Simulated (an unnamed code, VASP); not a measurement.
BaHfO3 in VASP and in the unnamed code

POSCAR

```
BaHfO3
1.0
    4.3441411217      0.0000000000      0.0000000000
    0.0000000000      4.3441411217      0.0000000000
    0.0000000000      0.0000000000      4.1020761459
Ba Hf O
1 1 3
Direct
    0.0000000000      0.0000000000      0.0000000000
    0.5000000000      0.5000000000      0.5000000000
    0.5000000000      0.5000000000      0.0000000000
    0.5000000000      0.0000000000      0.5000000000
    0.0000000000      0.5000000000      0.5000000000
```

File INCAR.step1:

```
ALGO = Normal
EDIFF = 1E-5
ENCUT = 520
GGA = PE
ISIF = 2
ISMEAR = 0
KPAR = 2
LASPH = T
LREAL = F
LWAVE = T
NBANDS = 27
NELM = 80
PREC = Accurate
SIGMA = 0.01
```

File INCAR.step2:

```
ALGO = Normal
EDIFF = 1E-6
ENCUT = 520
GGA = PE
HFSCREEN = 0.2079
ISIF = 2
ISMEAR = 0
ISTART = 1
KPAR = 2
LASPH = T
LCHARG = T
LHFCALC = T
LREAL = F
LVHAR = T
LWAVE = F
NBANDS = 27
NELM = 80
PREC = Accurate
PRECFOCK = Fast
SIGMA = 0.01
```

File KPOINTS:

```
k-points
0
Gamma
  4 4 4
```

Input for the unnamed code:

```yaml
crystal:
  lattice:
    - [4.3441411217, 0.0, 0.0]
    - [0.0, 4.3441411217, 0.0]
    - [0.0, 0.0, 4.1020761459]
  atoms:
    - { symbol: Ba, position: [0.0, 0.0, 0.0] }
    - { symbol: Hf, position: [0.5, 0.5, 0.5] }
    - { symbol: O, position: [0.5, 0.5, 0.0] }
    - { symbol: O, position: [0.5, 0.0, 0.5] }
    - { symbol: O, position: [0.0, 0.5, 0.5] }
kpoints:
  mp_grid: { grid: [4, 4, 4] }
  band_path:
    path: [[0.0, 0.0, 0.0], [0.0, 0.5, 0.0], [0.5, 0.5, 0.0], [0.5, 0.5, 0.5]]
    npoints: 1
hamiltonian:
  xc: hse06
scf:
  occupations: { method: fixed }
  n_extra_bands: 5
output:
  forces: true
  stress: true
  eigenvalues: true
```

Change from the starting cell: epitaxial_xy strain +4.0%.

Alike in both runs: task single point; functional HSE06; k mesh 4 × 4 × 4; no spin polarisation.

|  | VASP | unnamed code |
| --- | --- | --- |
| version | VASP 6.6.1 | unnamed code |
| potentials or method | VASP PAW PBE potentials, release 64 (Ba_sv, Hf_pv, O) | plane waves, PAW |
| plane-wave cutoff (eV) | 520 | 420 |
| occupations | gaussian, width 0.01 eV | fixed |
| valence electrons in the cell | 38 | 54 |

VASP gave:

* gap on the k mesh at the Fermi level (eV): 4.70
* pressure (GPa): -9.5
* traceless stress, the component that is largest in VASP (GPa): 7.90

Problem. What did the unnamed code give for the same quantities?

Solution. gap on the k mesh at the Fermi level (eV): 4.81; pressure (GPa): -8.4; traceless stress, the component that is largest in VASP (GPa): 8.12.

VASP's potentials hold 38 valence electrons a cell and the unnamed code's 54, so a difference there can come from the potentials and not from the codes. The unnamed code's warnings: stress exchange threshold loose, stress scf threshold loose.

Neither program's run includes spin-orbit coupling.

Run times:

|  | VASP | unnamed code |
| --- | --- | --- |
| wall time | not given | 34 s |
| run on | 2 cores (one MPI rank each) | 2 threads |
| processor | Intel Xeon 6975P-C (Granite Rapids) | AMD EPYC 7R13 (Zen 3) |
| GPUs | none | 1 NVIDIA H100 GPU |
| launch command | `mpirun -np 2 vasp_std > vasp.out` | not recorded |

Each time is that of a single run on a shared host, so it is rough. A time includes anything else that the run computed. The unnamed code was a development build.
